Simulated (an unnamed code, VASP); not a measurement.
**Two plane-wave programs on Ru**

```xyz
2
Lattice="2.6739 0.0000 0.0000 -1.3370 2.3157 0.0000 0.0000 0.0000 4.2264" Properties=species:S:1:pos:R:3 pbc="T T T"
Ru    0.0000    1.5438    1.0566
Ru    1.3370    0.7719    3.1698
```

Alike in both runs: functional LDA; k mesh 18 × 18 × 10; occupations gaussian, width 0.1 eV; no spin polarisation.

The unnamed code relaxed the structure, and its values are those at the end. VASP's run is a single point on that final structure, the one shown.

|  | VASP | unnamed code |
| --- | --- | --- |
| version | VASP 6.6.1 | unnamed code |
| potentials or method | VASP PAW LDA potentials, release 64 (Ru_pv) | scalar-relativistic, plane waves, PAW |
| plane-wave cutoff (eV) | 520 | 420 |
| valence electrons in the cell | 28 | 32 |

```tsv
	VASP	unnamed code	unnamed code less VASP
gap on the k mesh at the Fermi level (eV)	none	none	-
pressure (GPa)	1.0	0.0	-1.02
```

LDA's correlation is that of Perdew and Zunger in VASP and of Perdew and Wang (1992) in the unnamed code. A gap of «none» marks a metal or a gap that the smearing closes. VASP's potentials hold 28 valence electrons a cell and the unnamed code's 32, so a difference there can come from the potentials and not from the codes.

How long it took:

|  | unnamed code | VASP |
| --- | --- | --- |
| wall time | 39 s | not given |
| run on | 1 thread | 1 core |
| processor | not recorded | Intel Xeon Platinum 8259CL (Skylake/Cascade Lake) |
| launch command | `dft run input.yaml --threads 1 --pin off --max-ram 2560MiB --backend cpu --events-out ev --progress --plain --runs-dir out` | `mpirun -np 1 vasp_std > vasp.out` |

Each time is that of a single run on a host shared with other jobs, which can slow it. The unnamed code's time covers its whole relaxation, of 6 steps. The unnamed code was a development build. These times show the scale of the cost.
